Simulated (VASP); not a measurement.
Write the native input for VASP 6.6.1 that does the following.

* Task: single point
* Functional: PBE
* Potentials or basis: VASP PAW PBE potentials, release 64 (Y_sv, Ga_d, S)
* Cutoff: 500 eV
* k mesh: 4 × 4 × 4
* Occupations: gaussian, width 0.05 eV
* Spin: no spin polarisation
* Dipole correction: no
* Further INCAR settings: ALGO = Normal; EDIFF = 1e-06; NBANDS = 29

The structure of YGaS3 lies in POSCAR:

```
YGaS3
1.0
    4.6900107458      0.0000000000      0.0000000000
    0.0000000000      4.6900107458      0.0000000000
    0.0000000000      0.0000000000      4.6900107458
Y Ga S
1 1 3
Direct
    0.0000000000      0.0000000000      0.0000000000
    0.5000000000      0.5000000000      0.5000000000
    0.5000000000      0.5000000000      0.0000000000
    0.5000000000      0.0000000000      0.5000000000
    0.0000000000      0.5000000000      0.5000000000
```

These files were run (other wordings do the same):

INCAR

```
SYSTEM = YGaS3
PREC     = Accurate       ! precision mode
ENCUT    = 500            ! plane-wave cutoff, eV
EDIFF    = 1E-6           ! SCF threshold, eV
ISMEAR   = 0              ! smearing method
SIGMA    = 0.05           ! smearing width, eV
LREAL    = .False.        ! projectors in reciprocal space
LASPH    = .True.         ! aspherical terms in the spheres
NELM     = 120            ! most SCF steps
ALGO     = Normal         ! electronic algorithm
ISIF     = 2              ! what is computed and relaxed
LWAVE    = .False.        ! write WAVECAR
LCHARG   = .False.        ! write CHGCAR
GGA      = PE             ! functional
NBANDS   = 29             ! bands
GGA_COMPAT= .False.
```

KPOINTS

```
Automatic mesh
0
Gamma
  4 4 4
  0 0 0
```

Potentials or basis: VASP PAW PBE potentials, release 64 (Y_sv, Ga_d, S).

The run is started by

```console
$ cat potpaw_PBE.64/Y_sv/POTCAR potpaw_PBE.64/Ga_d/POTCAR potpaw_PBE.64/S/POTCAR > POTCAR
$ mpirun -np 1 vasp_std > vasp.out
```

It gave:

```
Pressure               : 0.2 GPa
Band gap on the k mesh : zero (bands 21 and 22 overlap by 0.99 eV)
```

Wall time 52 s on 1 thread of Intel Xeon 8259CL, on a shared host, peak memory 0.22 GiB.
